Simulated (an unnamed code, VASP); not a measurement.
# SnO2 in VASP and in the unnamed code

The input INCAR:

```
PREC     = Accurate       # precision mode
ENCUT    = 520            # plane-wave cutoff, eV
EDIFF    = 1E-6           # SCF threshold, eV
ISMEAR   = 0              # smearing method
SIGMA    = 0.05           # smearing width, eV
LREAL    = F              # projectors in reciprocal space
LASPH    = T              # aspherical terms in the spheres
NELM     = 100            # most SCF steps
ALGO     = Normal         # electronic algorithm
ISIF     = 2              # what is computed and relaxed
LWAVE    = F              # write WAVECAR
LCHARG   = F              # write CHGCAR
GGA      = PS             # functional
IVDW     = 12             # dispersion correction
NBANDS   = 35             # bands
```

File KPOINTS:

```
regular mesh
0
Gamma
  12 12 4
```

Contents of POSCAR:

```
SnO2
1.0
    3.1248703633      0.0000000000      0.0000000000
   -1.5624351817      2.7062171182      0.0000000000
    0.0000000000      0.0000000000      9.9445321517
Sn O
2 4
Direct
   -0.1948457596      0.0000000000      0.5000000000
    0.1948457596      0.0000000000      0.0000000000
    0.4690545010      0.3333333333      0.4003665319
    0.8642788324      0.3333333333      0.0996334681
    0.1357211676      0.6666666667      0.5996334681
    0.5309454990      0.6666666667      0.9003665319
```

Input for the unnamed code:

```yaml
crystal:
  lattice:
    - [3.1248703633, 0.0, 0.0]
    - [-1.5624351817, 2.7062171182, 0.0]
    - [0.0, 0.0, 9.9445321517]
  atoms:
    - { symbol: Sn, position: [-0.1948457596, 0.0, 0.5] }
    - { symbol: Sn, position: [0.1948457596, 0.0, 0.0] }
    - { symbol: O, position: [0.469054501, 0.3333333333, 0.4003665319] }
    - { symbol: O, position: [0.8642788324, 0.3333333333, 0.0996334681] }
    - { symbol: O, position: [0.1357211676, 0.6666666667, 0.5996334681] }
    - { symbol: O, position: [0.530945499, 0.6666666667, 0.9003665319] }
basis:
  ecutwfc: 520.0
kpoints:
  mp_grid: { grid: [12, 12, 4] }
hamiltonian:
  xc: pbesol
  pseudopotentials: { kind: paw, paw: { folder: soft_1 } }
  dispersion: d3bj
scf:
  occupations: { method: gaussian, width: 0.05 }
output:
  forces: true
  stress: true
  eigenvalues: true
```

Change from the starting cell: mode 1 frozen in at -0.628 Å, equal normal strain along x, y and z -0.0167.

Alike in both runs: task single point; functional PBEsol; dispersion D3(BJ); k mesh 12 × 12 × 4; occupations gaussian, width 0.05 eV; no spin polarisation.

|  | VASP | unnamed code |
| --- | --- | --- |
| version | VASP 6.6.1 | unnamed code |
| potentials or method | VASP PAW PBE potentials, release 64 (Sn_d, O) | scalar-relativistic, plane waves, PAW |
| plane-wave cutoff (eV) | 520 | 520 |
| valence electrons in the cell | 52 | 52 |

The unnamed code gave:

| Property | Result |
| --- | --- |
| gap on the k mesh at the Fermi level (eV) | 2.64 |
| least direct gap on the mesh (eV) | 3.04 |
| pressure (GPa) | 8.2 |
| traceless stress, the component that is largest in VASP (GPa) | -4.73 |
| rms of the force components (eV/Å) | 0.337 |

Estimate VASP's values.

gap on the k mesh at the Fermi level (eV): 2.62; least direct gap on the mesh (eV): 3.04; pressure (GPa): 9.0; traceless stress, the component that is largest in VASP (GPa): -5.23; rms of the force components (eV/Å): 0.372.

VASP's potentials were made for PBE, not for PBEsol, and the unnamed code warns of the same on its side. Atom by atom the forces differ by 0.035 eV/Å (rms over components).

Run times:

|  | VASP | unnamed code |
| --- | --- | --- |
| wall time | not given | 39 s |
| run on | 1 core | 2 threads |
| processor | Intel Xeon Platinum 8375C (Ice Lake) | Arm Neoverse N1 |
| launch command | `mpirun -np 1 vasp_std > vasp.out` | `dft run input.yaml --threads 2 --pin off --max-ram 4096MiB --backend cpu --events-out ev --progress --plain --runs-dir out` |

Each run was timed once on a shared host, so it is rough. A run may also have computed things that aren't shown. The unnamed code was a development build. These times show the scale of the cost.
